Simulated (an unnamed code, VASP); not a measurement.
AgO2 in VASP and in the unnamed code

```
Ag O
1.0
     3.12200   -1.80291    0.05652
     0.96810   -1.80291    3.62436
    -3.12200   -5.40872   -0.05652
Ag O
2 4
Cartesian
  -1.0769 -5.4087 1.7839
  2.0450 -3.6058 1.8404
  -0.0136 -7.2116 0.6929
  -0.0136 -3.6058 0.6929
  0.9817 -5.4087 2.9315
  0.9817 -1.8029 2.9315
```

Alike in both runs: task single point; functional PBE; k mesh 6 × 6 × 4; occupations gaussian, width 0.2 eV; no spin polarisation.

```csv
,VASP,unnamed code
version,VASP 6.6.1,unnamed code
potentials or method,"VASP PAW PBE potentials, release 64 (Ag_sv_GW, O)","scalar-relativistic, plane waves, PAW"
plane-wave cutoff (eV),700,420
valence electrons in the cell,62,62
```

The unnamed code gave:

* gap on the k mesh at the Fermi level (eV): none
* pressure (GPa): 0.0
* traceless stress, the component that is largest in VASP (GPa): -0.04
* rms of the force components (eV/Å): 0.006

Estimate VASP's values.

gap on the k mesh at the Fermi level (eV): none; pressure (GPa): 0.2; traceless stress, the component that is largest in VASP (GPa): 1.07; rms of the force components (eV/Å): 0.129.

Atom by atom the forces differ by 0.132 eV/Å (rms over components). A gap of «none» marks a metal or a gap that the smearing closes.

Time and hardware:

- unnamed code: 6.2 s of wall time on 1 thread of an Intel Xeon 6975P-C (Granite Rapids), started by `dft run input.yaml --threads 1 --pin off --max-ram 2560MiB --backend cpu --events-out ev --progress --plain --runs-dir out`.

Each run was timed once on a host shared with other jobs, which can slow it. A run may also have computed things that aren't shown. The unnamed code was a development build. These times show the scale of the cost.
